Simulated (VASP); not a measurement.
**ZrS2: single point with PBE**

ZrS2:

```
CELL_PARAMETERS angstrom
6.14930 0.00000 0.00000
0.00000 6.14930 0.00000
0.00000 0.00000 3.72082
ATOMIC_POSITIONS crystal
Zr 0.50000 0.50000 0.00000
Zr 0.00000 0.00000 0.50000
S 0.69782 0.69782 0.50000
S 0.80218 0.19782 0.00000
S 0.19782 0.80218 0.00000
S 0.30218 0.30218 0.50000
```

```
Program                : VASP 6.6.1
Task                   : single point
Functional             : PBE
Potentials or basis    : VASP PAW PBE potentials, release 64 (Zr_sv, S)
Cutoff                 : 520 eV
k mesh                 : 6 × 6 × 10
Occupations            : gaussian, width 0.02 eV
Spin                   : no spin polarisation
Dipole correction      : no
Further INCAR settings : ALGO = Normal; EDIFF = 1e-06; NBANDS = 33
```

```
Pressure               : 0.0 GPa
Largest force          : 0.007 eV/Å
Band gap on the k mesh : 0.50 eV, indirect (least direct gap 0.50 eV)
```

Forces on the atoms (eV/Å):
```
Zr   0.000  0.000  0.000
Zr   0.000  0.000  0.000
S    0.005  0.005  0.000
S   -0.005  0.005  0.000
S    0.005 -0.005  0.000
S   -0.005 -0.005  0.000
```

Levels at points of the mesh, in eV from the valence-band top:
```tsv
k point	band 21	band 22	band 23	band 24	band 25	band 26	band 27	band 28
(0.00, 0.00, 0.00)	-0.33	-0.29	-0.29	-0.01	0.50	0.66	1.61	1.61
(0.50, 0.00, 0.00)	-1.17	-1.17	-0.62	-0.62	1.21	1.21	2.23	2.23
(0.50, 0.50, 0.00)	-1.03	-1.03	-0.91	-0.91	0.57	0.57	1.64	1.64
(0.00, 0.00, 0.50)	-1.87	-1.87	-1.43	-1.43	2.13	2.13	2.72	2.72
(0.50, 0.00, 0.50)	-1.93	-1.93	-0.87	-0.87	0.86	0.86	2.80	2.80
(0.50, 0.50, 0.50)	-1.09	-1.09	-0.67	-0.67	1.66	1.66	2.09	2.09
```

Wall time 3.3 min on 1 thread of Intel(R) Xeon(R) Platinum 8488C (Sapphire Rapids), on a shared host, peak memory 0.37 GiB.

A k mesh can miss the band edges.
